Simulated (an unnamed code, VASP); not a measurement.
# One calculation of TiAl3, two programs

```
CELL_PARAMETERS angstrom
-1.90777 1.83146 4.27700
1.90777 -1.83146 4.27700
1.90777 1.83146 -4.27700
ATOMIC_POSITIONS crystal
Ti 0.00000 0.00000 0.00000
Al 0.50000 0.50000 0.00000
Al 0.75000 0.25000 0.50000
Al 0.25000 0.75000 0.50000
```

Change from the starting cell: strain -0.0400 x Voigt [0, 1, 0, 0, 0, 0], atoms carried along.

Alike in both runs: task single point; functional PBEsol; k mesh 18 × 18 × 18; occupations gaussian, width 0.15 eV; no spin polarisation.

```csv
,VASP,unnamed code
version,VASP 6.6.1,unnamed code
potentials or method,"VASP PAW PBE potentials, release 64 (Ti_sv, Al)","scalar-relativistic, plane waves, PAW"
plane-wave cutoff (eV),520,420
valence electrons in the cell,21,21
```

|  | VASP | unnamed code | unnamed code less VASP |
| --- | --- | --- | --- |
| gap on the k mesh at the Fermi level (eV) | none | none | - |
| pressure (GPa) | 5.2 | 5.1 | -0.09 |
| traceless stress, the component that is largest in VASP (GPa) | 3.64 | 3.63 | -0.010 |
| rms of the force components (eV/Å) | 0.011 | 0.011 | -0.0001 |

VASP's potentials were made for PBE, not for PBEsol. Atom by atom the forces differ by 0.000 eV/Å (rms over components). A gap of «none» marks a metal or a gap that the smearing closes. The functional is the same, so the differences come from potentials, cutoffs and numerics.

Time and hardware:

- unnamed code: 27 s of wall time on 1 thread of an Intel Xeon 6975P-C (Granite Rapids), started by `dft run input.yaml --threads 1 --pin off --max-ram 2560MiB --backend cpu --events-out ev --progress --plain --runs-dir out`.

Each run was timed once on a host shared with other jobs, which can slow it. A time includes anything else that the run computed. The unnamed code was a development build.
